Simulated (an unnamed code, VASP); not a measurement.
Re2Br in VASP and in the unnamed code

```
Re Br
1.0
     1.72258    0.99453    6.03972
    -1.72258    0.99453    6.03972
     0.00000   -1.98906    6.03972
Re Br
2 1
Direct
  0.79695 0.79695 0.79695
  0.20305 0.20305 0.20305
  0.00000 0.00000 0.00000
```

Alike in both runs: functional PBE; k mesh 6 × 6 × 6; occupations gaussian, width 0.1 eV; no spin polarisation.

The unnamed code relaxed the structure, and its values are those at the end. VASP's run is a single point on that final structure, the one shown.

```csv
,VASP,unnamed code
version,VASP 6.6.1,unnamed code
potentials or method,"VASP PAW PBE potentials, release 64 (Re, Br)","scalar-relativistic, plane waves, PAW"
plane-wave cutoff (eV),520,420
valence electrons in the cell,21,37
```

|  | VASP | unnamed code | unnamed code less VASP |
| --- | --- | --- | --- |
| gap on the k mesh at the Fermi level (eV) | none | none | - |
| pressure (GPa) | -1.2 | 0.2 | +1.40 |
| rms of the force components (eV/Å) | 0.194 | 0.006 | -0.1879 |

A gap of «none» marks a metal or a gap that the smearing closes. One of these differences is far larger than is usual between the two programs; its cause wasn't traced. The functional is the same, so the differences come from potentials, cutoffs and numerics. VASP's potentials hold 21 valence electrons a cell and the unnamed code's 37, so a difference there can come from the potentials and not from the codes.

Neither program's run includes spin-orbit coupling.

How long it took:

- unnamed code: 55 s of wall time on 1 thread of an AMD EPYC 7R43 (Zen 3), started by `dft run input.yaml --threads 1 --pin off --max-ram 2560MiB --backend cpu --events-out ev --progress --plain --runs-dir out`.

Each time is that of a single run on a shared host, so it is rough. The unnamed code's time covers its whole relaxation, of 11 steps. The unnamed code was a development build.
